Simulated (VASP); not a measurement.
# Pt (Im-3m) in VASP: single point with r2SCAN

Aim: the single point of Pt with r2SCAN.

Program: VASP 6.6.1. These are calculated values, not measurements. Logs are shortened: lines on timing, memory, paths and dates and some standing lists are left out, and cuts for length are marked.

### 1 The cell of the first run

The structure is cubic, space group Im-3m (No. 229). The conventional cell has a = 3.139 Å, b = 3.139 Å, c = 3.139 Å, α = 90.00°, β = 90.00°, γ = 90.00°. Pt (site symmetry m-3m) has 14 Pt at 2.72 to 3.14 Å within 3.6 Å.

This isn't the form of Pt at room conditions, which is fcc.

### 2 Single point, r2SCAN

File POSCAR:

```
Pt
1.0
   -1.5694863909      1.5694863909     -1.5694863909
   -1.5694863909     -1.5694863909      1.5694863909
    0.0000000000      6.2779455638      6.2779455638
Pt
4
Direct
    0.0000000000      0.0000000000      0.0000000000
    0.5000000000      0.5000000000      0.2500000000
    0.0000000000      0.0000000000      0.5000000000
    0.5000000000      0.5000000000      0.7500000000
```

File INCAR.step1:

```
SYSTEM = Pt
PREC     = Accurate       ! precision mode
ENCUT    = 520            ! plane-wave cutoff, eV
ISMEAR   = 0              ! smearing method
SIGMA    = 0.15           ! smearing width, eV
LREAL    = .False.        ! projectors in reciprocal space
LASPH    = .True.         ! aspherical terms in the spheres
NELM     = 60             ! most SCF steps
NBANDS   = 28             ! bands
GGA      = PE             ! functional
ALGO     = Normal         ! electronic algorithm
EDIFF    = 1E-4           ! SCF threshold, eV
LWAVE    = .True.         ! write WAVECAR
LCHARG   = .False.        ! write CHGCAR
KPAR     = 4
```

File INCAR.step2:

```
SYSTEM = Pt
PREC     = Accurate       ! precision mode
ENCUT    = 520            ! plane-wave cutoff, eV
EDIFF    = 1E-6           ! SCF threshold, eV
ISMEAR   = 0              ! smearing method
SIGMA    = 0.15           ! smearing width, eV
LREAL    = .False.        ! projectors in reciprocal space
LASPH    = .True.         ! aspherical terms in the spheres
NELM     = 60             ! most SCF steps
ALGO     = Normal         ! electronic algorithm
ISIF     = 2              ! what is computed and relaxed
LWAVE    = .False.        ! write WAVECAR
LCHARG   = .True.         ! write CHGCAR
METAGGA  = R2SCAN         ! meta-GGA
LMIXTAU  = .True.       
LVHAR    = .True.       
NBANDS   = 28             ! bands
ISTART   = 1            
KPAR     = 4
```

File KPOINTS:

```
regular mesh
0
Gamma
  23 23 7
  0 0 0
```

Potentials or basis: VASP PAW PBE potentials, release 64 (Pt).

Launch:

```sh
cat potpaw_PBE.64/Pt/POTCAR > POTCAR
cp INCAR.step1 INCAR
mpirun -np 4 vasp_std > vasp.out
cp INCAR.step2 INCAR
mpirun -np 4 vasp_std > vasp.out
```

OUTCAR:

```text
SYSTEM = Pt
   PREC = Accurate
   ENCUT = 520
   EDIFF = 1E-6
   ISMEAR = 0
   LREAL = .False.
   LASPH = .True.
   NELM = 60
   ISIF = 2
   METAGGA = R2SCAN
   ISTART = 1

 ion  position               nearest neighbor table
   1  0.000  0.000  0.000-   2 2.72   4 2.72   2 2.72   4 2.72   2 3.14   4 3.14   2 3.14   4 3.14

   2  0.500  0.500  0.250-   1 2.72   3 2.72   1 2.72   3 2.72   1 3.14   3 3.14   1 3.14   3 3.14

   3  0.000  0.000  0.500-   2 2.72   4 2.72   2 2.72   4 2.72   2 3.14   4 3.14   2 3.14   4 3.14

   4  0.500  0.500  0.750-   1 2.72   3 2.72   1 2.72   3 2.72   1 3.14   3 3.14   1 3.14   3 3.14

  LATTYP: Found a base centered orthorhombic cell.
 ALAT       =     3.1389727818
 B/A-ratio  =     1.4142135624
 C/A-ratio  =     2.8284271248

  Lattice vectors:

 A1 = (  -1.5694863909,   1.5694863909,  -1.5694863909)
 A2 = (  -1.5694863909,  -1.5694863909,   1.5694863909)
 A3 = (   0.0000000000,   6.2779455638,   6.2779455638)

Analysis of symmetry for initial positions (statically):
=====================================================================
 Subroutine PRICEL returns following result:

  LATTYP: Found a body centered cubic cell.
 ALAT       =     3.1389727818

  Lattice vectors:

 A1 = (   1.5694863909,   1.5694863909,  -1.5694863909)
 A2 = (  -1.5694863909,  -1.5694863910,  -1.5694863910)
 A3 = (  -1.5694863909,   1.5694863909,   1.5694863909)

   4 primitive cells build up your supercell.

 Routine SETGRP: Setting up the symmetry group for a
 base centered orthorhombic supercell.

 Subroutine GETGRP returns: Found  8 space group operations
 (whereof  8 operations were pure point group operations)
 out of a pool of  8 trial point group operations.

The static configuration has the point symmetry D_2h.

Analysis of symmetry for dynamics (positions and initial velocities):
=====================================================================
 Subroutine PRICEL returns following result:

  LATTYP: Found a body centered cubic cell.
 ALAT       =     3.1389727818

  Lattice vectors:

 A1 = (   1.5694863909,   1.5694863909,  -1.5694863909)
 A2 = (  -1.5694863909,  -1.5694863910,  -1.5694863910)
 A3 = (  -1.5694863909,   1.5694863909,   1.5694863909)

   4 primitive cells build up your supercell.
[... 95 lines left out ...]
   NGXF,Y,Z  is equivalent  to a cutoff of  24.46, 24.46, 26.21 a.u.
 SYSTEM =  Pt
   PREC   = accura    normal or accurate (medium, high low for compatibility)
   ISTART =      1    job   : 0-new  1-cont  2-samecut
   ICHARG =      0    charge: 1-file 2-atom 10-const
   ISPIN  =      1    spin polarized calculation?
   LNONCOLLINEAR =      F non collinear calculations
   LSORBIT =      F    spin-orbit coupling
   LASPH  =      T    aspherical Exc in radial PAW
   ENCUT  =  520.0 eV  38.22 Ry    6.18 a.u.   5.05  5.05 16.51*2*pi/ulx,y,z
   NELM   =     60;   NELMIN=  2; NELMDL=  0     # of ELM steps
   EDIFF  = 0.1E-05   stopping-criterion for ELM
   LREAL  =      F    real-space projection
   EDIFFG = 0.1E-04   stopping-criterion for IOM
   NSW    =      0    number of steps for IOM
   IBRION =     -1    ionic relax: 0-MD 1-quasi-New 2-CG
   NFREE  =      0    steps in history (QN), initial steepest desc. (CG)
   ISIF   =      2    stress and relaxation
   ISYM   =      2    0-nonsym 1-usesym 2-fastsym
   POTIM  = 0.5000    time-step for ionic-motion
   TEBEG  =    0.0;   TEEND  =   0.0 temperature during run
   PSTRESS=    0.0 pullay stress
   NELECT =      40.0000    total number of electrons
   NUPDOWN=      -1.0000    fix difference up-down
   EMIN   =  10.00;   EMAX   =-10.00  energy-range for DOS
   EFERMI =   0.00;   METHOD = LEGACY
   ISMEAR =     0;   SIGMA  =   0.15  broadening in eV -4-tet -1-fermi 0-gaus
   EFERMI_NEDOS =   21; number of points for ismear=-14 and -15
   IALGO  =     38    algorithm
   IMIX   =      4    mixing-type and parameters
     AMIX     =   0.40;   BMIX     =  1.00
     AMIX_MAG =   1.60;   BMIX_MAG =  1.00
  volume/ion in A,a.u.               =      15.46       104.36
  Fermi-wavevector in a.u.,A,eV,Ry     =   1.415676  2.675240 27.267970  2.004139
  Thomas-Fermi vector in A             =   2.537090
   LORBIT       =      0    0 simple, 1 ext, 2 COOP (PROOUT), +10 PAW based schemes
   METAGGA = R2SCAN    functional components
   LHFCALC =     F    Hartree Fock is set to
   AEXX    =    0.0000 exact exchange contribution
   IVDW    =     0    specifies the selected vdW correction
   LEPSILON=     F    determine dielectric tensor
   LRPA    =     F    only Hartree local field effects (RPA)
 non-spin polarized calculation
 Gauss-broadening in eV      SIGMA  =   0.15
  energy-cutoff  :      520.00
  volume of cell :       61.86
 maximum number of plane-waves:      1700
   NGX = 11   NGY = 11   NGZ = 33

 number of electron      39.9999988 magnetization

 Free energy of the ion-electron system (eV)
  ---------------------------------------------------
  ext. energy  EPLUGINS =         0.00000000
  ---------------------------------------------------
  free energy    TOTEN  =      -205.65949197 eV

  energy without entropy =     -205.62380719  energy(sigma->0) =     -205.64164958

 E-fermi :  10.3453     XC(G=0): -14.4276

 val. band max:       10.3443166342   @ k =  -0.3913   0.2174   0.1429
 cond. band min:      10.3462845791   @ k =   0.4783   0.4348   0.1429
 fundamental gap:      0.0019679449
 Fermi energy:        10.3453169811

 k-point     1 :       0.0000    0.0000    0.0000
  band No.  band energies     occupation
      1       0.3750      2.00000
      2       2.5869      2.00000
      3       2.5869      2.00000
      4       3.3562      2.00000
      5       5.0952      2.00000
      6       5.8005      2.00000
[... 733 lines left out ...]
     27      18.9408      0.00000
     28      20.5578      0.00000

 [... further k-points ...]
[... 5 lines left out ...]
  --------------------------------------------------------------------------------------
  -------------------------------------------------------------------------------------
  Total        0.3155232      0.3081004      0.3081004      0.0000000      0.0426485      0.0000000
  in kB        8.1723940      7.9801336      7.9801336      0.0000000      1.1046434      0.0000000
  external PRESSURE =       8.0442204 kB  Pullay stress =       0.0000000 kB

 VOLUME and BASIS-vectors are now :
 -----------------------------------------------------------------------------
  energy-cutoff  :      520.00
  volume of cell :       61.86
      direct lattice vectors                 reciprocal lattice vectors
    -1.569486391  1.569486391 -1.569486391    -0.318575556  0.159287778 -0.159287778
    -1.569486391 -1.569486391  1.569486391    -0.318575556 -0.159287778  0.159287778
     0.000000000  6.277945564  6.277945564     0.000000000  0.079643889  0.079643889

 POSITION                                       TOTAL-FORCE (eV/Angst)
 -----------------------------------------------------------------------------------
      0.00000      0.00000      0.00000         0.000000     -0.000000      0.000000
     -1.56949      1.56949      1.56949        -0.000000     -0.000000      0.000000
      0.00000      3.13897      3.13897        -0.000000     -0.000000     -0.000000
     -1.56949      4.70846      4.70846         0.000000      0.000000      0.000000
 -----------------------------------------------------------------------------------
    total drift:                                0.000000      0.000000      0.000000

  FREE ENERGIE OF THE ION-ELECTRON SYSTEM (eV)
  ---------------------------------------------------
  free  energy   TOTEN  =      -205.6594919689 eV

  energy  without entropy=     -205.6238071870  energy(sigma->0) =     -205.64164958
```

OUTCAR.step1:

```text
SYSTEM = Pt
   PREC = Accurate
   ENCUT = 520
   ISMEAR = 0
   LREAL = .False.
   LASPH = .True.
   NELM = 60
[... 990 lines left out ...]
     -1.56949      1.56949      1.56949        -0.000000      0.000000      0.000000
      0.00000      3.13897      3.13897         0.000000      0.000000      0.000000
     -1.56949      4.70846      4.70846         0.000000     -0.000000     -0.000000
 -----------------------------------------------------------------------------------
    total drift:                                0.000000      0.000000      0.000000

  FREE ENERGIE OF THE ION-ELECTRON SYSTEM (eV)
  ---------------------------------------------------
  free  energy   TOTEN  =       -24.0149153647 eV

  energy  without entropy=      -23.9757991864  energy(sigma->0) =      -23.99535728
```

OSZICAR.step1:

```text
N       E                     dE             d eps       ncg     rms          rms(c)
DAV:   1     0.246273860633E+03    0.24627E+03   -0.20499E+04 32448   0.137E+03
DAV:   2    -0.178255489609E+02   -0.26410E+03   -0.25182E+03 35868   0.306E+02
DAV:   3    -0.253868100533E+02   -0.75613E+01   -0.73859E+01 36704   0.495E+01
DAV:   4    -0.254495440861E+02   -0.62734E-01   -0.62679E-01 35208   0.472E+00
DAV:   5    -0.254501517439E+02   -0.60766E-03   -0.60764E-03 35444   0.507E-01    0.233E+01
DAV:   6    -0.241635416534E+02    0.12866E+01   -0.24335E+00 33780   0.105E+01    0.123E+01
DAV:   7    -0.240328434432E+02    0.13070E+00   -0.57852E-01 34932   0.506E+00    0.342E+00
DAV:   8    -0.240157328599E+02    0.17111E-01   -0.76315E-02 33560   0.183E+00    0.114E+00
DAV:   9    -0.240148894167E+02    0.84344E-03   -0.84659E-04 35168   0.200E-01    0.324E-02
DAV:  10    -0.240149153647E+02   -0.25948E-04   -0.12277E-05 18496   0.241E-02
   1 F= -.24014915E+02 E0= -.23995357E+02  d E =-.391162E-01
```

Run time: 18 min. Hardware: 4 MPI ranks of Oxide Virtual Turin-like, shared host; peak memory 0.73 GiB.

Results:

```
Free energy            : -205.6595 eV
Pressure               : 0.8 GPa
Band gap on the k mesh : zero (bands 20 and 21 overlap by 2.14 eV)
```

Levels at points of the mesh, in eV from the Fermi level:
```tsv
k point	band 18	band 19	band 20	band 21	band 22	band 23
(0.00, 0.00, 0.00)	-1.15	-1.15	-1.04	-1.04	-0.82	0.38
```

Caveat: the PAW data sets were made with another functional, which shifts forces and pressure a little; spin-orbit coupling is left out, which moves the levels of the heavy elements.
